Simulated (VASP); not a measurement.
## HgPd: relaxation of cell and atoms with LDA

Crystal: HgPd.

```
CELL_PARAMETERS angstrom
3.02600 0.00000 0.00000
0.00000 3.02600 0.00000
0.00000 0.00000 3.70200
ATOMIC_POSITIONS crystal
Hg 0.00000 0.00000 0.00000
Pd 0.50000 0.50000 0.50000
```

```yaml
Program: VASP 6.6.1
Task: relaxation of cell and atoms
Functional: LDA
Potentials_or_basis: VASP PAW LDA potentials, release 64 (Hg, Pd)
Cutoff: 600 eV
k_mesh: 10 × 10 × 10
Occupations: fermi-dirac, width 0.08 eV
Spin: no spin polarisation
Dipole_correction: no
Further_INCAR_settings: ALGO = Normal; EDIFF = 1e-07; IBRION = 2; EDIFFG = -0.002; NSW = 100; ISIF = 3
```

```json
{"Relaxed volume": "16.62 Å³/atom", "Relaxed cell": "a = 2.995 Å, b = 2.995 Å, c = 3.706 Å, α = 90.00°, β = 90.00°, γ = 90.00°", "Space group after relaxing (to 0.1 Å)": "P4/mmm (No. 123)", "Energy gained by relaxing": "3.3 meV/atom", "Ionic steps": "12", "Pressure after relaxing": "0.0 GPa", "Band gap on the k mesh": "zero (bands 11 and 12 overlap by 3.92 eV)"}
```

Step by step:
```tsv
step	energy change (eV)	largest force (eV/Å)	pressure (GPa)	volume (Å³)
1	0.0000	0.0000	-3.00	33.90
2	0.0063	0.0000	4.74	32.37
3	-0.0063	0.0000	-0.01	33.25
4	-0.0063	0.0000	0.05	33.24
5	-0.0064	0.0000	0.05	33.24
6	-0.0066	0.0000	0.05	33.23
7	-0.0066	0.0000	0.05	33.23
8	-0.0066	0.0000	0.06	33.23
9	-0.0066	0.0000	0.05	33.23
10	-0.0066	0.0000	0.05	33.23
11	-0.0066	0.0000	-0.17	33.28
12	-0.0066	0.0000	0.00	33.24
```

Final structure:
```cif
data_structure
_symmetry_space_group_name_H-M 'P 1'
_symmetry_Int_Tables_number 1
_cell_length_a 2.9949
_cell_length_b 2.9949
_cell_length_c 3.7063
_cell_angle_alpha 90.000
_cell_angle_beta 90.000
_cell_angle_gamma 90.000
_cell_volume 33.24
loop_
_atom_site_label
_atom_site_type_symbol
_atom_site_fract_x
_atom_site_fract_y
_atom_site_fract_z
_atom_site_occupancy
Hg1 Hg 0.00000 0.00000 0.00000 1
Pd1 Pd 0.50000 0.50000 0.50000 1
```

Levels at points of the mesh, in eV from the Fermi level:
```tsv
k point	band 8	band 9	band 10	band 11	band 12	band 13	band 14	band 15
(0.00, 0.00, 0.00)	-2.78	-1.51	-1.51	-1.35	2.46	8.35	8.35	8.45
(0.50, 0.00, 0.00)	-3.58	-3.56	-2.48	-1.99	0.29	9.92	10.23	11.11
(0.50, 0.50, 0.00)	-1.66	-1.66	-0.78	-0.08	-0.08	3.40	6.59	10.25
(0.00, 0.00, 0.50)	-3.93	-2.41	-2.41	-1.97	-1.53	13.09	13.09	14.45
(0.50, 0.00, 0.50)	-1.70	-1.62	-1.49	-1.35	-0.92	2.07	4.58	13.82
(0.50, 0.50, 0.50)	-4.18	-1.72	-0.78	1.71	5.52	5.52	6.51	6.51
```

Wall time 110 s on 1 thread of Intel(R) Xeon(R) 6975P-C (Granite Rapids), with other jobs on the host, peak memory 0.22 GiB.

Caveat: spin-orbit coupling is left out, which moves the levels of the heavy elements. LDA usually gives volumes a few per cent too small.
